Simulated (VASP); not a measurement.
Input of a VASP 6.6.1 run:

Contents of INCAR:

```
PREC = Accurate ; ENCUT = 500
EDIFF = 1E-6 ; ISMEAR = 0
SIGMA = 0.1 ; LREAL = False
LASPH = True ; NELM = 120
ALGO = Normal ; ISIF = 2
LWAVE = False ; LCHARG = False
GGA = PS ; NBANDS = 12
GGA_COMPAT = False
```

File KPOINTS:

```
Automatic mesh
0
Gamma
  12 12 7
```

File POSCAR:

```
Sb
1.0
    3.3151761857      0.0000000000      0.0000000000
   -1.6575880928      2.8710267948      0.0000000000
    0.0000000000      0.0000000000      5.4956168469
Sb
2
Direct
    0.3333333333      0.6666666667      0.2500000000
    0.6666666667      0.3333333333      0.7500000000
```

Potentials or basis: VASP PAW PBE potentials, release 64 (Sb).

Launch:

```console
$ cat potpaw_PBE.64/Sb/POTCAR > POTCAR
$ mpirun -np 1 vasp_std > vasp.out
```

(1) Estimate the band gap on the k mesh.

(2) What does it give for the pressure?

Results:

(1) zero (bands 5 and 6 overlap by 7.53 eV).

(2) 0.0 GPa.

Caveat: the PAW data sets were made with another functional, which shifts forces and pressure a little; spin-orbit coupling is left out, which moves the levels of the heavy elements.

Time and hardware: the PBEsol single point behind this (2 atoms in its input) took 17 s of wall time on one MPI rank of Intel Xeon 8481C. The host was shared, so the time is rough.
